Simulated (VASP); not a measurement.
## Tl: single point with PBE+D3(BJ)

The system is Tl.

```xyz
1
Lattice="-2.1086 2.1086 1.6447 2.1086 -2.1086 1.6447 2.1086 2.1086 -1.6447" Properties=species:S:1:pos:R:3 pbc="T T T"
Tl    0.0000    0.0000    0.0000
```

This cell differs from its parent crystal: ratio of the length along z to the lengths across it x 0.78, volume and fractional coordinates fixed.

| Item | Value |
| --- | --- |
| Program | VASP 6.6.1 |
| Task | single point |
| Functional | PBE |
| Dispersion | D3(BJ) |
| Potentials or basis | VASP PAW PBE potentials, release 64 (Tl_d) |
| Cutoff | 520 eV |
| k mesh | 20 × 20 × 20 |
| Occupations | gaussian, width 0.15 eV |
| Spin | no spin polarisation |
| Dipole correction | no |
| Further INCAR settings | ALGO = Fast; EDIFF = 1e-06; NBANDS = 12 |

```json
{
 "Pressure": "0.8 GPa",
 "Band gap on the k mesh": "zero (an odd number of electrons rules out a gap without spin polarisation)",
 "Dispersion energy per atom": "-0.336 eV"
}
```

Stress tensor (GPa, compression positive):
```
-0.26  0.00  0.00
 0.00 -0.26  0.00
 0.00  0.00  2.87
```

Levels at points of the mesh, in eV from the Fermi level:
```tsv
k point	band 3	band 4	band 5	band 6	band 7	band 8	band 9	band 10
(0.00, 0.00, 0.00)	-11.48	-11.48	-11.20	-9.95	8.32	8.32	12.15	12.90
(0.50, 0.00, 0.00)	-11.34	-11.06	-11.02	-4.28	-2.35	5.02	5.87	8.92
(0.50, 0.50, 0.00)	-11.56	-11.36	-11.04	-6.06	-3.09	8.74	10.26	12.09
(0.50, 0.50, 0.50)	-11.08	-11.08	-11.02	-2.76	0.02	0.02	5.15	5.28
```

Wall time 84 s on 1 thread of Intel(R) Xeon(R) 6975P-C (Granite Rapids), with other jobs on the host, peak memory 0.33 GiB.

Caveat: spin-orbit coupling is left out, which moves the levels of the heavy elements.
